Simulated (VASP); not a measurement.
Here is a VASP 6.6.1 calculation.

Contents of POSCAR:

```
PaSb
1.0
    0.0000000000      3.5074137305      3.5074137305
    3.5074137305      0.0000000000      3.5074137305
    3.5074137305      3.5074137305      0.0000000000
Pa Sb
1 1
Direct
    0.0000000000      0.0000000000      0.0000000000
    0.2500000000      0.2500000000      0.2500000000
```

INCAR.step1

```
SYSTEM = PaSb
PREC = Accurate
ENCUT = 520
ISMEAR = 0
SIGMA = 0.05
LREAL = .FALSE.
LASPH = .TRUE.
NELM = 150
ISPIN = 2
MAGMOM = 2 0
LMAXMIX = 6
NBANDS = 20
GGA = PE
ALGO = Normal
EDIFF = 1E-4
LWAVE = .TRUE.
LCHARG = .FALSE.
```

The input INCAR.step2:

```
SYSTEM = PaSb
PREC = Accurate
ENCUT = 520
EDIFF = 1E-7
ISMEAR = 0
SIGMA = 0.05
LREAL = .FALSE.
LASPH = .TRUE.
NELM = 150
ALGO = Normal
ISIF = 2
LWAVE = .FALSE.
LCHARG = .FALSE.
ISPIN = 2
MAGMOM = 2 0
LORBIT = 11
LMAXMIX = 6
METAGGA = R2SCAN
LMIXTAU = .TRUE.
NBANDS = 20
ISTART = 1
```

The input KPOINTS:

```
Automatic mesh
0
G
  8 8 8
  0 0 0
```

Potentials or basis: VASP PAW PBE potentials, release 64 (Pa, Sb).

Run with:

```console
$ cat potpaw_PBE.64/Pa/POTCAR potpaw_PBE.64/Sb/POTCAR > POTCAR
$ cp INCAR.step1 INCAR
$ mpirun -np 1 vasp_std > vasp.out
$ cp INCAR.step2 INCAR
$ mpirun -np 1 vasp_std > vasp.out
```

Problem. Estimate the site moments.

Solution. Pa +1.60; Sb -0.05 μB.

Problem. Estimate the band gap on the k mesh.

Solution. Zero (filled and empty bands overlap).

Caveat: spin-orbit coupling is left out, which moves the levels of the heavy elements.

Cost: the r2SCAN single point behind this (2 atoms in its input) took 4.1 min of wall time on one MPI rank of Intel Xeon 6975P-C (Granite Rapids). The host was shared with other jobs, which can slow a run.
